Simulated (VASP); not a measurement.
Br:

```
Br
1.0
     1.89573    1.09450    2.44802
    -1.89573    1.09450    2.44802
     0.00000   -2.18900    2.44802
Br
1
Direct
  0.00000 0.00000 0.00000
```

| Item | Value |
| --- | --- |
| Program | VASP 6.6.1 |
| Task | relaxation of cell and atoms |
| Functional | PBEsol |
| Potentials or basis | VASP PAW PBE potentials, release 64 (Br) |
| Cutoff | 500 eV |
| k mesh | 6 × 6 × 6 |
| Occupations | gaussian, width 0.1 eV |
| Spin | no spin polarisation |

At the start: pressure -5.1 GPa; volume 30.48 Å³/atom.

Q: Where does the relaxation end?

A: Over 13 steps the energy falls by 244.6 meV/atom and the volume is 26.96 Å³/atom (-11.5 %); space group R-3m (No. 166, to 0.1 Å) before and after.

The path:
| step | energy change (eV) | largest force (eV/Å) | pressure (GPa) | volume (Å³) |
| --- | --- | --- | --- | --- |
| 1 | 0.0000 | 0.0000 | -5.13 | 30.48 |
| 2 | -0.1794 | 0.0000 | -1.85 | 26.31 |
| 3 | -0.2026 | 0.0000 | 0.56 | 24.98 |
| 4 | -0.2039 | 0.0000 | 1.48 | 24.59 |
| 5 | -0.2038 | 0.0000 | 1.19 | 24.70 |
| 6 | -0.2186 | 0.0000 | 0.74 | 25.20 |
| 7 | -0.2365 | 0.0000 | -0.11 | 26.31 |
| 8 | -0.2379 | 0.0000 | -1.68 | 28.25 |
| 9 | -0.2411 | 0.0000 | -0.79 | 27.22 |
| 10 | -0.2429 | 0.0000 | 0.66 | 26.43 |
| 11 | -0.2433 | 0.0000 | 0.20 | 26.66 |
| 12 | -0.2438 | 0.0000 | 0.16 | 26.74 |
| 13 | -0.2446 | 0.0000 | -0.02 | 26.96 |

Final structure:
```cif
data_structure
_symmetry_space_group_name_H-M 'P 1'
_symmetry_Int_Tables_number 1
_cell_length_a 3.0035
_cell_length_b 3.0035
_cell_length_c 3.0035
_cell_angle_alpha 86.633
_cell_angle_beta 86.633
_cell_angle_gamma 86.633
_cell_volume 26.96
loop_
_atom_site_label
_atom_site_type_symbol
_atom_site_fract_x
_atom_site_fract_y
_atom_site_fract_z
_atom_site_occupancy
Br1 Br 0.00000 0.00000 0.00000 1
```

Caveat: the PAW data sets were made with another functional, which shifts forces and pressure a little; an odd number of electrons without spin polarisation forces a metal; a magnetic or distorted state may lie lower.

The PBEsol cell relaxation behind this needed 58 s (wall time) on one MPI rank of Intel Xeon 8481C. Command: `mpirun -np 1 vasp_std > vasp.out`. The host was shared, so the time is rough.
